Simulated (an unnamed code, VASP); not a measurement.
BaZrO3 in VASP and in the unnamed code

```
Ba Zr O
1.0
     4.18072    0.00000    0.00000
     0.00000    4.18072    0.00000
     0.00000    0.00000    4.18072
Ba Zr O
1 1 3
Direct
  0.00000 0.00000 0.00000
  0.50000 0.50000 0.50000
  0.50000 0.50000 0.00000
  0.00000 0.50000 0.50000
  0.50000 0.00000 0.50000
```

Alike in both runs: functional PBEsol; k mesh 6 × 6 × 6; occupations gaussian, width 0.02 eV; no spin polarisation.

The unnamed code relaxed the structure, and its values are those at the end. VASP's run is a single point on that final structure, the one shown.

```csv
,VASP,unnamed code
version,VASP 6.6.1,unnamed code
potentials or method,"VASP PAW PBE potentials, release 64 (Ba_sv, Zr_sv, O_h)","scalar-relativistic, plane waves, PAW"
plane-wave cutoff (eV),1340,420
valence electrons in the cell,40,40
```

```tsv
	VASP	unnamed code	unnamed code less VASP
gap on the k mesh at the Fermi level (eV)	3.13	3.18	+0.054
least direct gap on the mesh (eV)	3.34	3.36	+0.023
pressure (GPa)	1.0	0.0	-1.04
```

VASP's potentials were made for PBE, not for PBEsol, and the unnamed code warns of the same on its side.

Neither program's run includes spin-orbit coupling.

Cost of the runs:

|  | VASP | unnamed code |
| --- | --- | --- |
| wall time | not given | 15 s |
| run on | 1 core | 4 threads |
| processor | Intel Xeon Platinum 8259CL (Skylake/Cascade Lake) | AMD EPYC (Zen 3) |
| launch command | `mpirun -np 1 vasp_std > vasp.out` | `dft run input.yaml --threads 4 --pin off --max-ram 11264MiB --backend cpu --events-out ev --progress --plain --runs-dir out` |

Each run was timed once on a host shared with other jobs, which can slow it. The unnamed code's time covers its whole relaxation, of 7 steps. The unnamed code was a development build. These times show the scale of the cost.
